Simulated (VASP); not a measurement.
A run of VASP 6.6.1:

File INCAR:

```
SYSTEM = Na
ALGO = Normal
EDIFF = 1E-6
ENCUT = 520
GGA = PE
ISIF = 2
ISMEAR = -1
LASPH = .TRUE.
LCHARG = .FALSE.
LREAL = .FALSE.
LWAVE = .FALSE.
NBANDS = 10
NELM = 60
PREC = Accurate
SIGMA = 0.08
```

KPOINTS

```
k-points
0
G
  13 13 13
  0 0 0
```

Contents of POSCAR:

```
Na
1.0
   -2.1318267387      2.1318267387      2.1318267387
    2.1318267387     -2.1318267387      2.1318267387
    2.1318267387      2.1318267387     -2.1318267387
Na
1
Direct
    0.0000000000      0.0000000000      0.0000000000
```

Potentials or basis: VASP PAW PBE potentials, release 64 (Na_pv).

Launch:

```sh
$ cat potpaw_PBE.64/Na_pv/POTCAR > POTCAR
$ mpirun -np 1 vasp_std > vasp.out
```

Hardware: 1 thread of Intel(R) Xeon(R) 6975P-C (Granite Rapids), on a shared host.

How long does it take, and how much memory?

It took 7.1 s on 1 thread of Intel(R) Xeon(R) 6975P-C (Granite Rapids), with other jobs on the host, peak memory 0.16 GiB. Counts: scf iterations 9, k points 84.
